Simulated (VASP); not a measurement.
# TiAl3 (I4/mmm) in VASP: relaxation of cell and atoms with PBE

Aim: the relaxation of cell and atoms of TiAl3 with PBE.

Everything below comes from runs of VASP 6.6.1. Logs are shortened: lines on timing, memory, paths and dates and some standing lists are left out, and cuts for length are marked.

## (1) The cell of the first run

It takes space group I4/mmm (No. 139, tetragonal). The conventional cell has a = 3.822 Å, b = 3.822 Å, c = 8.561 Å, α = 90.00°, β = 90.00°, γ = 90.00°. Ti (site symmetry 4/mmm) has 12 Al at 2.70 to 2.87 Å within 3.6 Å. Within 3.6 Å of Al (site symmetry 4/mmm) lie 4 Ti at 2.70 Å and 8 Al at 2.87 Å. Within 3.6 Å of Al (site symmetry -4m2) lie 8 Al at 2.70 to 2.87 Å and 4 Ti at 2.87 Å.

## (2) Relaxation of cell and atoms, PBE

The input, INCAR:

```
ALGO = Normal ; EDIFF = 1E-6
EDIFFG = -0.005 ; ENCUT = 600
GGA = PE ; IBRION = 2
ISIF = 3 ; ISMEAR = 1
LASPH = True ; LCHARG = False
LREAL = False ; LWAVE = False
NELM = 100 ; NSW = 80
PREC = Accurate ; SIGMA = 0.1
```

The input, KPOINTS:

```
k-points
0
Gamma
  14 14 14
```

The input, POSCAR:

```
TiAl3
1.0
   -1.9111068000      1.9111068000      4.2806688000
    1.9111068000     -1.9111068000      4.2806688000
    1.9111068000      1.9111068000     -4.2806688000
Ti Al
1 3
Direct
    0.0000000000      0.0000000000      0.0000000000
    0.5000000000      0.5000000000      0.0000000000
    0.7500000000      0.2500000000      0.5000000000
    0.2500000000      0.7500000000      0.5000000000
```

Potentials or basis: VASP PAW PBE potentials, release 64 (Ti_sv, Al).

Launch:

```bash
cat potpaw_PBE.64/Ti_sv/POTCAR potpaw_PBE.64/Al/POTCAR > POTCAR
mpirun -np 1 vasp_std > vasp.out
```

OUTCAR:

```text
EDIFF = 1E-6
   EDIFFG = -0.005
   ENCUT = 600
   GGA = PE
   IBRION = 2
   ISIF = 3
   ISMEAR = 1
   LASPH = True
   LREAL = False
   NELM = 100
   NSW = 80
   PREC = Accurate

 ion  position               nearest neighbor table
   1  0.000  0.000  0.000-   2 2.70   2 2.70   2 2.70   2 2.70   4 2.87   3 2.87   4 2.87   4 2.87
                             3 2.87   3 2.87   4 2.87   3 2.87
   2  0.500  0.500  0.000-   1 2.70   1 2.70   1 2.70   1 2.70   4 2.87   3 2.87   4 2.87   3 2.87
                             4 2.87   4 2.87   3 2.87   3 2.87
   3  0.750  0.250  0.500-   4 2.70   4 2.70   4 2.70   4 2.70   2 2.87   1 2.87   2 2.87   1 2.87
                             2 2.87   2 2.87   1 2.87   1 2.87
   4  0.250  0.750  0.500-   3 2.70   3 2.70   3 2.70   3 2.70   2 2.87   1 2.87   2 2.87   2 2.87
                             1 2.87   1 2.87   2 2.87   1 2.87

  LATTYP: Found a body centered tetragonal cell.
 ALAT       =     3.8222136000
 C/A-ratio  =     2.2398898900

  Lattice vectors:

 A1 = (  -1.9111068000,   1.9111068000,   4.2806688000)
 A2 = (   1.9111068000,  -1.9111068000,   4.2806688000)
 A3 = (   1.9111068000,   1.9111068000,  -4.2806688000)

Analysis of symmetry for initial positions (statically):
=====================================================================
 Subroutine PRICEL returns:
 Original cell was already a primitive cell.

 Routine SETGRP: Setting up the symmetry group for a
 body centered tetragonal supercell.

 Subroutine GETGRP returns: Found 16 space group operations
 (whereof 16 operations were pure point group operations)
 out of a pool of 16 trial point group operations.

The static configuration has the point symmetry D_4h.

Analysis of symmetry for dynamics (positions and initial velocities):
=====================================================================
 Subroutine PRICEL returns:
 Original cell was already a primitive cell.

 Routine SETGRP: Setting up the symmetry group for a
 body centered tetragonal supercell.

 Subroutine GETGRP returns: Found 16 space group operations
 (whereof 16 operations were pure point group operations)
 out of a pool of 16 trial point group operations.

The dynamic configuration has the point symmetry D_4h.

 Subroutine INISYM returns: Found 16 space group operations
 (whereof 16 operations are pure point group operations),
 and found     1 'primitive' translations

----------------------------------------------------------------------------------------

                                     Primitive cell

  volume of cell :      62.5376

  direct lattice vectors                    reciprocal lattice vectors
    -1.911106800  1.911106800  4.280668800     0.000000000  0.261628497  0.116804178
     1.911106800 -1.911106800  4.280668800     0.261628497  0.000000000  0.116804178
     1.911106800  1.911106800 -4.280668800     0.261628497  0.261628497  0.000000000

  length of vectors
     5.062487904  5.062487904  5.062487904     0.286518213  0.286518213  0.369998569

  position of ions in fractional coordinates (direct lattice)
     0.000000000  0.000000000  0.000000000
     0.500000000  0.500000000  0.000000000
     0.750000000  0.250000000  0.500000000
     0.250000000  0.750000000  0.500000000

  ion indices of the primitive-cell ions
   primitive index   ion index
                 1           1
                 2           2
                 3           3
                 4           4

----------------------------------------------------------------------------------------

 KPOINTS: k-points

Automatic generation of k-mesh.
 Grid dimensions read from file:
 generate k-points for:   14   14   14

 Generating k-lattice:

  Cartesian coordinates                     Fractional coordinates (reciprocal lattice)
     0.000000000  0.018687750  0.008343156     0.071428571  0.000000000  0.000000000
     0.018687750  0.000000000  0.008343156     0.000000000  0.071428571  0.000000000
     0.018687750  0.018687750  0.000000000     0.000000000  0.000000000  0.071428571

  Length of vectors
     0.020465587  0.020465587  0.026428469

  Shift w.r.t. Gamma in fractional coordinates (k-lattice)
     0.000000000  0.000000000  0.000000000

 Subroutine IBZKPT returns following result:
 ===========================================

 Found    244 irreducible k-points:

 Following reciprocal coordinates:
            Coordinates               Weight
  0.000000  0.000000  0.000000      1.000000
  0.071429 -0.000000  0.000000      8.000000
  0.142857  0.000000 -0.000000      8.000000
  0.214286 -0.000000  0.000000      8.000000
  0.285714 -0.000000  0.000000      8.000000
  0.357143 -0.000000  0.000000      8.000000
[... 16 lines left out ...]
  0.214286  0.142857  0.000000     16.000000
  0.285714  0.142857  0.000000     16.000000
 [... further k-points ...]
   k-points           NKPTS =    244   k-points in BZ     NKDIM =    244   number of bands    NBANDS=     14
   number of dos      NEDOS =    301   number of ions     NIONS =      4
   total plane-waves  NPLWV =  64000
   dimension x,y,z NGX =    40 NGY =   40 NGZ =   40
   dimension x,y,z NGXF=    80 NGYF=   80 NGZF=   80
   ions per type =               1   3
   NGX,Y,Z   is equivalent  to a cutoff of  13.14, 13.14, 13.14 a.u.
   NGXF,Y,Z  is equivalent  to a cutoff of  26.27, 26.27, 26.27 a.u.
 SYSTEM =  unknown system
   PREC   = accura    normal or accurate (medium, high low for compatibility)
   ISTART =      0    job   : 0-new  1-cont  2-samecut
   ICHARG =      2    charge: 1-file 2-atom 10-const
   ISPIN  =      1    spin polarized calculation?
   LNONCOLLINEAR =      F non collinear calculations
   LSORBIT =      F    spin-orbit coupling
   LASPH  =      T    aspherical Exc in radial PAW
   ENCUT  =  600.0 eV  44.10 Ry    6.64 a.u.  10.11 10.11 10.11*2*pi/ulx,y,z
   NELM   =    100;   NELMIN=  2; NELMDL= -5     # of ELM steps
   EDIFF  = 0.1E-05   stopping-criterion for ELM
   LREAL  =      F    real-space projection
   EDIFFG = -.5E-02   stopping-criterion for IOM
   NSW    =     80    number of steps for IOM
   IBRION =      2    ionic relax: 0-MD 1-quasi-New 2-CG
   NFREE  =      1    steps in history (QN), initial steepest desc. (CG)
   ISIF   =      3    stress and relaxation
   ISYM   =      2    0-nonsym 1-usesym 2-fastsym
   POTIM  = 0.5000    time-step for ionic-motion
   TEBEG  =    0.0;   TEEND  =   0.0 temperature during run
   PSTRESS=    0.0 pullay stress
   NELECT =      21.0000    total number of electrons
   NUPDOWN=      -1.0000    fix difference up-down
   EMIN   =  10.00;   EMAX   =-10.00  energy-range for DOS
   EFERMI =   0.00;   METHOD = LEGACY
   ISMEAR =     1;   SIGMA  =   0.10  broadening in eV -4-tet -1-fermi 0-gaus
   EFERMI_NEDOS =   21; number of points for ismear=-14 and -15
   IALGO  =     38    algorithm
   IMIX   =      4    mixing-type and parameters
     AMIX     =   0.40;   BMIX     =  1.00
     AMIX_MAG =   1.60;   BMIX_MAG =  1.00
  volume/ion in A,a.u.               =      15.63       105.51
  Fermi-wavevector in a.u.,A,eV,Ry     =   1.137891  2.150303 17.616775  1.294796
  Thomas-Fermi vector in A             =   2.274596
   LORBIT       =      0    0 simple, 1 ext, 2 COOP (PROOUT), +10 PAW based schemes
   GGA     = PE    functional components
   LHFCALC =     F    Hartree Fock is set to
   AEXX    =    0.0000 exact exchange contribution
   IVDW    =     0    specifies the selected vdW correction
   LEPSILON=     F    determine dielectric tensor
   LRPA    =     F    only Hartree local field effects (RPA)
 conjugate gradient relaxation of ions
 non-spin polarized calculation
 Methfessel and Paxton  Order N= 1 SIGMA  =   0.10
  energy-cutoff  :      600.00
  volume of cell :       62.54
 maximum number of plane-waves:      2122
   NGX = 21   NGY = 21   NGZ = 21

--------------------------------------- Ionic step        1  -------------------------------------------

 number of electron      20.9999999 magnetization

 Free energy of the ion-electron system (eV)
  ---------------------------------------------------
  ext. energy  EPLUGINS =         0.00000000
  ---------------------------------------------------
  free energy    TOTEN  =       -20.65343365 eV

  energy without entropy =      -20.65325055  energy(sigma->0) =      -20.65337262

------------------------ aborting loop because EDIFF is reached ----------------------------------------

  FORCE on cell =-STRESS in cart. coord.  units (eV):
  Direction    XX          YY          ZZ          XY          YZ          ZX
  --------------------------------------------------------------------------------------
  -------------------------------------------------------------------------------------
  Total        0.7850877      0.7850877      0.8323041      0.0000000     -0.0000000      0.0000000
  in kB       20.1134799     20.1134799     21.3231356      0.0000000     -0.0000000      0.0000000
  external PRESSURE =      20.5166985 kB  Pullay stress =       0.0000000 kB
[... 251 lines left out ...]
  energy  without entropy=      -20.6607835104  energy(sigma->0) =      -20.66089846

--------------------------------------- Ionic step        8  -------------------------------------------

 number of electron      21.0000000 magnetization

 Free energy of the ion-electron system (eV)
  ---------------------------------------------------
  ext. energy  EPLUGINS =         0.00000000
  ---------------------------------------------------
  free energy    TOTEN  =       -20.66096051 eV

  energy without entropy =      -20.66078656  energy(sigma->0) =      -20.66090252

 E-fermi :   8.1811     XC(G=0): -10.7197

 val. band max:        8.1753809383   @ k =  -0.2857  -0.4286   0.2143
 cond. band min:       8.1815994645   @ k =  -0.2857   0.5000   0.2857
 fundamental gap:      0.0062185263
 Fermi energy:         8.1810744742

 k-point     1 :       0.0000    0.0000    0.0000
  band No.  band energies     occupation
      1     -48.3251      2.00000
      2     -24.6375      2.00000
      3     -24.6375      2.00000
      4     -24.5609      2.00000
      5      -1.8549      2.00000
      6       5.3165      2.00000
      7       5.5571      2.00000
      8       6.8049      2.00000
      9       6.9659      2.00000
     10       6.9659      2.00000
     11       8.9968     -0.00000
     12       9.8931     -0.00000
     13       9.8931     -0.00000
     14      10.4117      0.00000
[... 375 lines left out ...]
 k-point    24 :       0.2857    0.1429    0.0000
  band No.  band energies     occupation
      1     -48.3241      2.00000
      2     -24.6528      2.00000
      3     -24.6411      2.00000
      4     -24.5601      2.00000
      5      -0.4723      2.00000
      6       3.3107      2.00000
      7       4.3449      2.00000
      8       6.2067      2.00000
      9       6.4611      2.00000
     10       7.7558      2.00000
     11       7.8442      2.00002
     12       9.7011     -0.00000
     13       9.9855     -0.00000
     14      10.8581      0.00000

 [... further k-points ...]

------------------------ aborting loop because EDIFF is reached ----------------------------------------

  FORCE on cell =-STRESS in cart. coord.  units (eV):
  Direction    XX          YY          ZZ          XY          YZ          ZX
  --------------------------------------------------------------------------------------
  -------------------------------------------------------------------------------------
  Total        0.0079526      0.0079526     -0.0041804      0.0000000      0.0000000      0.0000000
  in kB        0.1999726      0.1999726     -0.1051180      0.0000000      0.0000000      0.0000000
  external PRESSURE =       0.0982757 kB  Pullay stress =       0.0000000 kB
[... 19 lines left out ...]
  FREE ENERGIE OF THE ION-ELECTRON SYSTEM (eV)
  ---------------------------------------------------
  free  energy   TOTEN  =       -20.6609605083 eV

  energy  without entropy=      -20.6607865577  energy(sigma->0) =      -20.66090252

 reached required accuracy - stopping structural energy minimisation
```

It took 34 min on 1 thread of Intel Xeon 8259CL, shared host; peak memory 0.47 GiB.

Results:

* Free energy: -20.6610 eV
* Relaxed volume: 15.93 Å³/atom
* Relaxed cell: a = 5.097 Å, b = 5.097 Å, c = 5.097 Å, α = 135.69°, β = 135.69°, γ = 64.46°
* Space group after relaxing (to 0.1 Å): I4/mmm (No. 139)
* Energy gained by relaxing: 1.9 meV/atom
* Ionic steps: 8
* Pressure after relaxing: 0.0 GPa
* Band gap on the k mesh: zero (an odd number of electrons rules out a gap without spin polarisation)

Step by step:
| step | energy change (eV) | largest force (eV/Å) | pressure (GPa) | volume (Å³) |
| --- | --- | --- | --- | --- |
| 1 | 0.0000 | 0.0000 | 2.05 | 62.54 |
| 2 | -0.0054 | 0.0000 | -1.04 | 64.37 |
| 3 | -0.0075 | 0.0000 | -0.01 | 63.72 |
| 4 | -0.0075 | 0.0000 | 0.02 | 63.70 |
| 5 | -0.0075 | 0.0000 | 0.04 | 63.70 |
| 6 | -0.0075 | 0.0000 | 0.07 | 63.70 |
| 7 | -0.0075 | 0.0000 | -0.03 | 63.75 |
| 8 | -0.0075 | 0.0000 | 0.01 | 63.72 |

Final structure:
```yaml
crystal:
  lattice:
    - [-1.92216, 1.92216, 4.31135]
    - [1.92216, -1.92216, 4.31135]
    - [1.92216, 1.92216, -4.31135]
  atoms:
    - { symbol: Ti, position: [0.00000, 0.00000, 0.00000] }
    - { symbol: Al, position: [0.50000, 0.50000, 0.00000] }
    - { symbol: Al, position: [0.75000, 0.25000, 0.50000] }
    - { symbol: Al, position: [0.25000, 0.75000, 0.50000] }
```
